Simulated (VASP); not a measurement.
# CoSn2 (I4/mcm) in VASP: a series of runs, part 2 of 2

VASP 6.6.1. Earlier steps stand in the parts before.

**4. Single point, PBEsol**

This run uses another cell than the first one, of 12.70 Å³/atom.

The input, INCAR:

```
SYSTEM = CoSn2
PREC     = Accurate       ! precision mode
ENCUT    = 520            ! plane-wave cutoff, eV
EDIFF    = 1E-7           ! SCF threshold, eV
ISMEAR   = 0              ! smearing method
SIGMA    = 0.1            ! smearing width, eV
LREAL    = .FALSE.        ! projectors in reciprocal space
LASPH    = .TRUE.         ! aspherical terms in the spheres
NELM     = 80             ! most SCF steps
ALGO     = Fast           ! electronic algorithm
ISIF     = 2              ! what is computed and relaxed
LWAVE    = .FALSE.        ! write WAVECAR
LCHARG   = .FALSE.        ! write CHGCAR
GGA      = PS             ! functional
NBANDS   = 46             ! bands
```

The input, KPOINTS:

```
Automatic mesh
0
G
  10 10 10
  0 0 0
```

The input, POSCAR:

```
CoSn2
1.0
   -2.8154200904      2.8154200904      2.4025599889
    2.8154200904     -2.8154200904      2.4025599889
    2.8154200904      2.8154200904     -2.4025599889
Co Sn
2 4
Direct
    0.2500000000      0.2500000000      0.0000000000
    0.7500000000      0.7500000000      0.0000000000
    0.6638048063      0.1638048063      0.8276096127
    0.1638048063      0.3361951937      0.5000000000
    0.3361951937      0.8361951937      0.1723903873
    0.8361951937      0.6638048063      0.5000000000
```

The run is started by

```sh
cat potpaw_PBE.64/Co/POTCAR potpaw_PBE.64/Sn_d/POTCAR > POTCAR
mpirun -np 1 vasp_std > vasp.out
```

Run time: 10 min. Hardware: 1 thread of Intel Xeon Platinum 8175M at 2.50GHz (Skylake/Cascade Lake), shared host; peak memory 0.4 GiB.

It converged, with:

```
Free energy            : -27.1316 eV
Pressure               : 90.3 GPa
Largest force          : 0.006 eV/Å
Band gap on the k mesh : zero (bands 37 and 38 overlap by 2.61 eV)
```

Forces on the atoms (eV/Å):
```
Co   0.000  0.000  0.000
Co   0.000  0.000  0.000
Sn  -0.004 -0.004  0.000
Sn   0.004 -0.004  0.000
Sn   0.004  0.004  0.000
Sn  -0.004  0.004  0.000
```

Levels at points of the mesh, in eV from the Fermi level:
```
           k point  band 34  band 35  band 36  band 37  band 38  band 39  band 40  band 41
(0.00, 0.00, 0.00)    -2.22    -1.98    -1.49    -0.98    -0.98     0.40     0.87     1.46
(0.50, 0.00, 0.00)    -1.76    -1.21    -1.21     0.29     0.29     3.35     3.35     4.20
(0.50, 0.50, 0.00)    -1.85    -1.54    -1.19    -0.97     1.15     1.46     3.02     4.57
(0.50, 0.50, 0.50)    -1.17    -1.17     0.32     1.63     2.18     2.93     2.93     3.66
```

Caveat: the cell stands under pressure; the PAW data sets were made with another functional, which shifts forces and pressure a little; spin-orbit coupling is left out, which moves the levels of the heavy elements; the run has no spin polarisation.

**5. Single point, PBEsol**

This run uses another cell than the first one, of 14.01 Å³/atom.

The input, INCAR:

```
SYSTEM = CoSn2
PREC     = Accurate       ! precision mode
ENCUT    = 520            ! plane-wave cutoff, eV
EDIFF    = 1E-6           ! SCF threshold, eV
ISMEAR   = 0              ! smearing method
SIGMA    = 0.1            ! smearing width, eV
LREAL    = .False.        ! projectors in reciprocal space
LASPH    = .True.         ! aspherical terms in the spheres
NELM     = 60             ! most SCF steps
ALGO     = Fast           ! electronic algorithm
ISIF     = 2              ! what is computed and relaxed
LWAVE    = .False.        ! write WAVECAR
LCHARG   = .False.        ! write CHGCAR
GGA      = PS             ! functional
NBANDS   = 46             ! bands
```

The input, KPOINTS:

```
Automatic mesh
0
Gamma
  10 10 10
  0 0 0
```

The input, POSCAR:

```
CoSn2
1.0
   -2.9073826989      2.9073826989      2.4867888326
    2.9073826989     -2.9073826989      2.4867888326
    2.9073826989      2.9073826989     -2.4867888326
Co Sn
2 4
Direct
    0.2500000000      0.2500000000      0.0000000000
    0.7500000000      0.7500000000      0.0000000000
    0.6643601813      0.1643601813      0.8287203626
    0.1643601813      0.3356398187      0.5000000000
    0.3356398187      0.8356398187      0.1712796374
    0.8356398187      0.6643601813      0.5000000000
```

The run is started by

```sh
cat potpaw_PBE.64/Co/POTCAR potpaw_PBE.64/Sn_d/POTCAR > POTCAR
mpirun -np 1 vasp_std > vasp.out
```

It took 9.2 min on 1 thread of Intel Xeon Platinum 8175M at 2.50GHz (Skylake/Cascade Lake), shared host; peak memory 0.42 GiB.

It converged, with:

```
Free energy            : -30.5213 eV
Pressure               : 50.1 GPa
Band gap on the k mesh : zero (bands 37 and 38 overlap by 2.05 eV)
```

Stress tensor (GPa, compression positive):
```
50.04  0.00  0.00
 0.00 50.04  0.00
 0.00  0.00 50.17
```

Levels at points of the mesh, in eV from the Fermi level:
```csv
k point,band 33,band 34,band 35,band 36,band 37,band 38,band 39,band 40,band 41,band 42
"(0.00, 0.00, 0.00)",-2.85,-1.93,-1.69,-1.36,-0.84,-0.84,0.49,0.70,1.13,1.13
"(0.50, 0.00, 0.00)",-1.51,-1.51,-1.04,-1.04,0.27,0.27,2.93,2.93,3.93,3.93
"(0.50, 0.50, 0.00)",-2.12,-1.60,-1.41,-1.01,-0.83,1.02,1.27,2.52,4.06,4.55
"(0.50, 0.50, 0.50)",-1.33,-1.00,-1.00,0.32,1.21,1.98,2.86,2.86,3.36,4.03
```

Caveat: the cell stands under pressure; the PAW data sets were made with another functional, which shifts forces and pressure a little; spin-orbit coupling is left out, which moves the levels of the heavy elements; the run has no spin polarisation.

**6. Single point, PBEsol**

This run uses another cell than the first one, of 15.32 Å³/atom.

The input, INCAR:

```
PREC = Accurate
ENCUT = 520
EDIFF = 1E-7
ISMEAR = 0
SIGMA = 0.1
LREAL = F
LASPH = T
NELM = 100
ALGO = Fast
ISIF = 2
LWAVE = F
LCHARG = T
GGA = PS
LELF = T
LVHAR = T
NBANDS = 46
```

The input, KPOINTS:

```
regular mesh
0
Gamma
  10 10 10
```

The input, POSCAR:

```
CoSn2
1.0
   -2.9921835815      2.9921835815      2.5669789240
    2.9921835815     -2.9921835815      2.5669789240
    2.9921835815      2.9921835815     -2.5669789240
Co Sn
2 4
Direct
    0.2500000000      0.2500000000      0.0000000000
    0.7500000000      0.7500000000      0.0000000000
    0.6649305066      0.1649305066      0.8298610133
    0.1649305066      0.3350694934      0.5000000000
    0.3350694934      0.8350694934      0.1701389867
    0.8350694934      0.6649305066      0.5000000000
```

Potentials or basis: VASP PAW PBE potentials, release 64 (Co, Sn_d).

The run is started by

```sh
cat potpaw_PBE.64/Co/POTCAR potpaw_PBE.64/Sn_d/POTCAR > POTCAR
mpirun -np 1 vasp_std > vasp.out
```

Wall time 17 min (1 thread of Intel Xeon Platinum 8175M at 2.50GHz (Skylake/Cascade Lake), shared host); peak memory 0.48 GiB.

Results (log left out):

```yaml
Free_energy: -32.3167 eV
Pressure: 25.0 GPa
Band_gap_on_the_k_mesh: zero (bands 37 and 38 overlap by 1.65 eV)
```

Levels at points of the mesh, in eV from the Fermi level:
| k point | band 34 | band 35 | band 36 | band 37 | band 38 | band 39 | band 40 | band 41 |
| --- | --- | --- | --- | --- | --- | --- | --- | --- |
| (0.00, 0.00, 0.00) | -1.68 | -1.46 | -1.24 | -0.73 | -0.73 | 0.56 | 0.58 | 0.87 |
| (0.50, 0.00, 0.00) | -1.31 | -0.90 | -0.90 | 0.25 | 0.25 | 2.55 | 2.55 | 3.70 |
| (0.50, 0.50, 0.00) | -1.41 | -1.29 | -0.88 | -0.73 | 0.90 | 1.11 | 2.09 | 3.61 |
| (0.50, 0.50, 0.50) | -0.87 | -0.87 | 0.31 | 0.83 | 1.83 | 2.80 | 2.80 | 3.10 |

Caveat: the cell stands under pressure; the PAW data sets were made with another functional, which shifts forces and pressure a little; spin-orbit coupling is left out, which moves the levels of the heavy elements; the run has no spin polarisation. Spin polarisation is off, so any magnetic state and its effect on volume and gap are missing.

**7. The runs side by side**

```tsv
task	cell	k mesh	cutoff (eV)	gap on the mesh (eV)	pressure (GPa)	largest force (eV/Å)
relaxation of cell and atoms	relaxed from a = 5.263 Å, angles 105.6, 105.6, 117.5°, 6 atoms, atomic positions A	8 × 8 × 8	600	none	0.0	-
single point	a = 6.248, b = 6.248, c = 5.505 Å, 12 atoms, atomic positions B	6 × 6 × 8	520	none	-1.0	0.06
single point	a = 4.650 Å, angles 105.5, 105.5, 117.8°, 6 atoms, atomic positions C	10 × 10 × 10	520	none	90.3	0.01
single point	a = 4.805 Å, angles 105.5, 105.5, 117.7°, 6 atoms, atomic positions D	10 × 10 × 10	520	none	50.1	-
single point	a = 4.949 Å, angles 105.6, 105.6, 117.5°, 6 atoms, atomic positions E	10 × 10 × 10	520	none	25.0	-
```

Alike in all rows: level PBEsol; potentials or basis VASP PAW PBE potentials, release 64 (Co, Sn_d); no spin polarisation; smearing gaussian 0.1 eV.

Caveats: the PAW data sets were made with another functional, which shifts forces and pressure a little; spin-orbit coupling is left out, which moves the levels of the heavy elements; the run has no spin polarisation; the cell stands under pressure (at least some runs).

Total energies depend on the potentials used, so only differences within one code and one set of settings carry meaning.
